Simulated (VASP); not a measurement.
Si16C16Cl (a cell with a defect), 33 atoms in the cell. The cell holds a defect, 33 atoms: a = 6.188 Å, b = 6.188 Å, c = 10.129 Å, α = 90.00°, β = 90.00°, γ = 120.00°. 

```yaml
Program: VASP 6.6.1
Task: single point
Functional: PBE
Potentials_or_basis: VASP PAW PBE potentials, release 64 (Si, C, Cl)
Cutoff: 520 eV
k_mesh: 1 × 1 × 1
Occupations: fermi-dirac, width 0.01 eV
Spin: no spin polarisation
Dipole_correction: no
Charge: -1
Further_INCAR_settings: LREAL = Auto; ALGO = Normal; EDIFF = 1e-06; NBANDS = 90; NELECT = 136.0
```

Potentials or basis: VASP PAW PBE potentials, release 64 (Si, C, Cl).

The run is started by

```sh
$ cat potpaw_PBE.64/Si/POTCAR potpaw_PBE.64/C/POTCAR potpaw_PBE.64/Cl/POTCAR > POTCAR
$ mpirun -np 1 vasp_gam > vasp.out
```

Hardware: 1 thread of Intel Xeon 8481C, with other jobs on the host.

Problem. How long does it take, and how much memory?

Solution. Wall time 73 s on 1 thread of Intel Xeon 8481C, with other jobs on the host, peak memory 0.4 GiB. Counts: scf iterations 17, k points 1.
